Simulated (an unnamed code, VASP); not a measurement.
One calculation of SiO2, two programs

The input INCAR:

```
PREC = Accurate ; ENCUT = 600
EDIFF = 1E-6 ; ISMEAR = 0
SIGMA = 0.1 ; LREAL = F
LASPH = T ; NELM = 80
ALGO = Normal ; ISIF = 3
LWAVE = F ; LCHARG = F
GGA = PE ; IVDW = 12
IBRION = 2 ; NSW = 90
EDIFFG = -0.04
```

Contents of KPOINTS:

```
regular mesh
0
Gamma
  6 6 6
```

The input POSCAR:

```
SiO2
1.0
    1.3061937200      0.7541313000      4.3819820300
   -1.3061937200      0.7541313000      4.3819820300
    0.0000000000     -1.5082626000      4.3819820300
Si O
1 2
Direct
    0.5000000000      0.5000000000      0.5000000000
    0.9007298500      0.9007298500      0.9007298500
    0.0992701500      0.0992701500      0.0992701500
```

Input for the unnamed code:

```yaml
crystal:
  lattice:
    - [1.30619372, 0.7541313, 4.38198203]
    - [-1.30619372, 0.7541313, 4.38198203]
    - [0.0, -1.5082626, 4.38198203]
  atoms:
    - { symbol: Si, position: [0.5, 0.5, 0.5] }
    - { symbol: O, position: [0.90072985, 0.90072985, 0.90072985] }
    - { symbol: O, position: [0.09927015, 0.09927015, 0.09927015] }
basis:
  ecutwfc: 420
kpoints:
  mp_grid: { grid: [6, 6, 6] }
hamiltonian:
  xc: pbe
  dispersion: d3bj
scf:
  occupations: { method: gaussian, width: 0.1 }
  lower_state_search: "off"
output:
  forces: true
  stress: true
  eigenvalues: true
relax:
  adjacent_minimum: "off"
  f_tol: 0.04
  max_steps: 70
  cell: { stress_tol: 0.4 }
```

Alike in both runs: task relaxation of cell and atoms; functional PBE; dispersion D3(BJ); k mesh 6 × 6 × 6; occupations gaussian, width 0.1 eV; no spin polarisation.

|  | VASP | unnamed code |
| --- | --- | --- |
| version | VASP 6.6.1 | unnamed code |
| potentials or method | VASP PAW PBE potentials, release 64 (Si, O), cutoff 600 eV | scalar-relativistic, plane waves, PAW |
| valence electrons in the cell | 16 | 16 |

```csv
,VASP,unnamed code,unnamed code less VASP
"gap on the k mesh at the Fermi level, each at its own relaxed structure (eV)",6.10,6.22,+0.122
relaxed volume (Å³/atom),10.08,10.15,+0.071
relaxed cell length with the largest relative difference (Å),5.068,5.117,+0.0488
```

The k mesh is coarse, so the values compare programs but aren't converged. Noted on VASP's run: the volume moved by over 15 %.

Time and hardware:

- unnamed code: 12 s of wall time on 1 thread of an AMD EPYC 7R43 (Zen 3), started by `dft run input.yaml --threads 1 --pin off --max-ram 2560MiB --backend cpu --events-out ev --progress --plain --runs-dir out`.

Each run was timed once on a shared host, so it is rough. The unnamed code's time covers its whole relaxation, of 11 steps. The unnamed code was a development build.
